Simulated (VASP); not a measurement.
Runs of VASP 6.6.1 on GaN. The structure is that of space group R3m (No. 160), or close to it. The cells are those of the table. 

```tsv
cell	gap on the mesh (eV)	pressure (GPa)	largest force (eV/Å)
a = 3.660 Å, angles 45.7°, 2 atoms	none	(b)	0.23
a = 4.014 Å, angles 38.9°, 2 atoms	none	49.9	0.95
a = 3.411 Å, angles 52.2°, 2 atoms	0.82	8.4	(c)
a = 2.839 Å, 2 atoms	none	198.3	66.13
a = 3.274 Å, angles 56.6°, 2 atoms	1.83	1.4	0.51
a = 4.381 Å, angles 33.6°, 2 atoms	none	67.4	2.39
a = 2.923 Å, angles 75.3°, 2 atoms	0.68	39.9	(a)
a = 2.861 Å, angles 82.7°, 2 atoms	-	96.5	29.44
a = 3.114 Å, angles 63.2°, 2 atoms	1.85	1.6	0.97
a = 3.037 Å, angles 67.3°, 2 atoms	1.42	8.1	3.11
```

Alike in all rows: task single point; level r2SCAN; potentials or basis VASP PAW PBE potentials, release 64 (Ga_d, N); no spin polarisation; k mesh 12 × 12 × 12; cutoff (eV) 520; smearing gaussian 0.05 eV.

Task: Fill in the values left out.

Result: (a) 12.04; (b) 26.5; (c) 0.61.

Caveats: the PAW data sets were made with another functional, which shifts forces and pressure a little.

A k mesh can miss the band edges, and the runs leave out spin-orbit coupling on Ga.

A gap of «none» marks levels without a gap at the run's occupations.

Timing: 10 timed runs behind this (r2SCAN single point; inputs of 2 atoms) took 87 s to 5.5 min of wall time each (median 2.6 min), on one MPI rank of Intel Xeon 6975P-C or Intel Xeon Platinum 8559C (Emerald Rapids). Launch command: `mpirun -np 1 vasp_std > vasp.out`. The hosts were shared, so the times are rough.
